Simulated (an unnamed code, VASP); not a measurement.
## Two plane-wave programs on Cu2H3

```
Cu H
1.0
     2.75806    0.00000    0.00000
     0.00000    4.82878    0.00000
     0.00000    0.00000    5.26528
Cu H
2 3
Direct
  0.50000 0.50000 0.50000
  0.50000 0.00000 0.50000
  0.00000 0.00000 0.50000
  0.50000 0.00000 0.00000
  0.00000 0.00000 0.00000
```

Change from the starting cell: species swapped into the Zr3Cd2 type (Pmmm, No. 47).

Alike in both runs: functional PBE; k mesh 14 × 8 × 8; occupations gaussian, width 0.1 eV; no spin polarisation.

The unnamed code relaxed the structure, and its values are those at the end. VASP's run is a single point on that final structure, the one shown.

|  | VASP | unnamed code |
| --- | --- | --- |
| version | VASP 6.6.1 | unnamed code |
| potentials or method | VASP PAW PBE potentials, release 64 (Cu, H) | scalar-relativistic, plane waves, PAW |
| plane-wave cutoff (eV) | 520 | 420 |
| valence electrons in the cell | 25 | 41 |

|  | VASP | unnamed code | unnamed code less VASP |
| --- | --- | --- | --- |
| gap on the k mesh at the Fermi level (eV) | none | none | - |
| pressure (GPa) | 0.0 | 0.0 | -0.03 |

A gap of «none» marks a metal or a gap that the smearing closes. VASP's potentials hold 25 valence electrons a cell and the unnamed code's 41, so a difference there can come from the potentials and not from the codes.

Cost of the runs:

- unnamed code: 142 s of wall time on 1 thread of an Arm Neoverse V2, started by `dft run input.yaml --threads 1 --pin off --max-ram 2560MiB --backend cpu --events-out ev --progress --plain --runs-dir out`.

Each time is that of a single run on a shared host, so it is rough. The unnamed code's time covers its whole relaxation, of 9 steps. The unnamed code was a development build. These times show the scale of the cost.
